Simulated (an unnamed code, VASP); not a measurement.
**AlAs4: VASP beside the unnamed code**

INCAR

```
SYSTEM = AlAs4
PREC     = Accurate       ! precision mode
ENCUT    = 600            ! plane-wave cutoff, eV
EDIFF    = 1E-7           ! SCF threshold, eV
ISMEAR   = 0              ! smearing method
SIGMA    = 0.2            ! smearing width, eV
LREAL    = .False.        ! projectors in reciprocal space
LASPH    = .True.         ! aspherical terms in the spheres
NELM     = 60             ! most SCF steps
ALGO     = Normal         ! electronic algorithm
ISIF     = 3              ! what is computed and relaxed
LWAVE    = .False.        ! write WAVECAR
LCHARG   = .False.        ! write CHGCAR
GGA      = PE             ! functional
IBRION   = 2              ! ionic algorithm
NSW      = 36             ! ionic steps
EDIFFG   = -0.08          ! ionic threshold
```

Contents of KPOINTS:

```
Automatic mesh
0
Gamma
  5 5 1
  0 0 0
```

File POSCAR:

```
AlAs4
1.0
    3.8500000000      0.0000000000      0.0000000000
   -1.9250000000      3.3341978000      0.0000000000
    0.0000000000      0.0000000000     16.5000000000
Al As
2 8
Direct
    0.3333333300      0.6666666700      0.0740000000
    0.6666666700      0.3333333300      0.9260000000
    0.6666666700      0.3333333300      0.0800000000
    0.3333333300      0.6666666700      0.9200000000
    0.0000000000      0.0000000000      0.2330000000
    0.3333333300      0.6666666700      0.3120000000
    0.6666666700      0.3333333300      0.4610000000
    0.3333333300      0.6666666700      0.5390000000
    0.0000000000      0.0000000000      0.7670000000
    0.6666666700      0.3333333300      0.6880000000
```

Input for the unnamed code:

```yaml
crystal:
  lattice:
    - [3.85, 0.0, 0.0]
    - [-1.925, 3.3341978, 0.0]
    - [0.0, 0.0, 16.5]
  atoms:
    - { symbol: Al, position: [0.33333333, 0.66666667, 0.074] }
    - { symbol: Al, position: [0.66666667, 0.33333333, 0.926] }
    - { symbol: As, position: [0.66666667, 0.33333333, 0.08] }
    - { symbol: As, position: [0.33333333, 0.66666667, 0.92] }
    - { symbol: As, position: [0.0, 0.0, 0.233] }
    - { symbol: As, position: [0.33333333, 0.66666667, 0.312] }
    - { symbol: As, position: [0.66666667, 0.33333333, 0.461] }
    - { symbol: As, position: [0.33333333, 0.66666667, 0.539] }
    - { symbol: As, position: [0.0, 0.0, 0.767] }
    - { symbol: As, position: [0.66666667, 0.33333333, 0.688] }
basis:
  ecutwfc: 420
kpoints:
  mp_grid: { grid: [5, 5, 1] }
hamiltonian:
  xc: pbe
scf:
  occupations: { method: gaussian, width: 0.2 }
  lower_state_search: "off"
output:
  forces: true
  stress: true
  eigenvalues: true
relax:
  adjacent_minimum: "off"
  f_tol: 0.08
  max_steps: 16
  cell: { stress_tol: 0.8 }
```

Alike in both runs: task relaxation of cell and atoms; functional PBE; k mesh 5 × 5 × 1; occupations gaussian, width 0.2 eV; no spin polarisation.

|  | VASP | unnamed code |
| --- | --- | --- |
| version | VASP 6.6.1 | unnamed code |
| potentials or method | VASP PAW PBE potentials, release 64 (Al, As), cutoff 600 eV | scalar-relativistic, plane waves, PAW |
| valence electrons in the cell | 46 | 126 |

|  | VASP | unnamed code | unnamed code less VASP |
| --- | --- | --- | --- |
| gap on the k mesh at the Fermi level, each at its own relaxed structure (eV) | 0.52 | 0.49 | -0.029 |
| relaxed volume (Å³/atom) | 24.70 | 23.80 | -0.896 |
| relaxed cell length with the largest relative difference (Å) | 19.025 | 18.182 | -0.8427 |

VASP's potentials hold 46 valence electrons a cell and the unnamed code's 126, so a difference there can come from the potentials and not from the codes.

Noted on VASP's run: the volume moved by over 15 %.

Run times:

- unnamed code: 56 s of wall time on 1 thread of an Arm Neoverse V2, started by `dft run input.yaml --threads 1 --pin off --max-ram 2560MiB --backend cpu --events-out ev --progress --plain --runs-dir out`.

Each time is that of a single run on a host shared with other jobs, which can slow it. The unnamed code's time covers its whole relaxation, of 9 steps. The unnamed code was a development build.
